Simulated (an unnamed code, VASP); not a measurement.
**Si5Cl in VASP and in the unnamed code**

```
Si Cl
1.0
     3.83329    0.00000    0.00000
    -1.91665    3.31973    0.00000
     0.00000    0.00000   31.46191
Si Cl
10 2
Cartesian
  0.0000 0.0000 9.0887
  1.9166 1.1066 9.8598
  1.9166 1.1066 12.2098
  0.0000 2.2132 12.9933
  0.0000 2.2132 15.3400
  0.0000 0.0000 16.1219
  0.0000 0.0000 18.4686
  1.9166 1.1066 19.2521
  1.9166 1.1066 21.6021
  0.0000 2.2132 22.3732
  0.0000 2.2132 24.4445
  0.0000 0.0000 7.0174
```

Alike in both runs: functional PBE; dispersion D3(BJ); k mesh 9 × 9 × 1; occupations gaussian, width 0.03 eV; no spin polarisation.

The unnamed code relaxed the structure, and its values are those at the end. VASP's run is a single point on that final structure, the one shown.

|  | VASP | unnamed code |
| --- | --- | --- |
| version | VASP 6.6.1 | unnamed code |
| potentials or method | VASP PAW PBE potentials, release 64 (Si, Cl), cutoff 400 eV | scalar-relativistic, plane waves, PAW |
| valence electrons in the cell | 54 | 54 |

```tsv
	VASP	unnamed code	unnamed code less VASP
gap on the k mesh at the Fermi level (eV)	0.78	0.77	-0.002
least direct gap on the mesh (eV)	1.58	1.58	-0.005
rms of the force components (eV/Å)	0.016	0.003	-0.0130
```

The unnamed code's warnings: structure snapped to symmetry.

Run times:

- unnamed code: 27 s of wall time on 2 threads of an Intel Xeon Platinum 8375C (Ice Lake), started by `dft run input.yaml --threads 2 --pin off --max-ram 5120MiB --backend cpu --events-out ev --progress --plain --runs-dir out`.

Each time is that of a single run on a shared host, so it is rough. The unnamed code's time covers its whole relaxation, of 3 steps. The unnamed code was a development build.
